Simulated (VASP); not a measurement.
A run of VASP 6.6.1:

Contents of INCAR:

```
SYSTEM = ZnSe
PREC = Accurate ; ENCUT = 400
EDIFF = 1E-6 ; ISMEAR = 0
SIGMA = 0.05 ; LREAL = .FALSE.
LASPH = .TRUE. ; NELM = 120
ALGO = Normal ; ISIF = 2
LWAVE = .FALSE. ; LCHARG = .TRUE.
LDIPOL = .TRUE. ; IDIPOL = 3
DIPOL = 0.5 0.5 0.371 ; GGA = PE
IVDW = 12 ; LELF = .TRUE.
LVHAR = .TRUE. ; LVACPOTAV = .TRUE.
NBANDS = 26 ; GGA_COMPAT = .FALSE.
NELMDL = -8
```

The input KPOINTS:

```
regular mesh
0
G
  9 9 1
  0 0 0
```

Contents of POSCAR:

```
ZnSe
1.0
    4.0653987219      0.0000000000      0.0000000000
   -2.0326993610      3.5207385697      0.0000000000
    0.0000000000      0.0000000000     18.0124953652
Zn Se
2 2
Direct
    0.3333333333      0.6666666667      0.2640526804
    0.6666666667      0.3333333333      0.4931296406
    0.6666666667      0.3333333333      0.2498265737
    1.0000000000      0.0000000000      0.4789035338
```

Potentials or basis: VASP PAW PBE potentials, release 64 (Zn, Se).

Run with:

```bash
$ cat potpaw_PBE.64/Zn/POTCAR potpaw_PBE.64/Se/POTCAR > POTCAR
$ mpirun -np 1 vasp_std > vasp.out
```

Hardware: 1 thread of Intel(R) Xeon(R) 6975P-C (Granite Rapids), on a shared host.

How long does it take, and how much memory?

Run time: 71 s on 1 thread of Intel(R) Xeon(R) 6975P-C (Granite Rapids), with other jobs on the host, peak memory 0.32 GiB. Counts: scf iterations 25, k points 12.
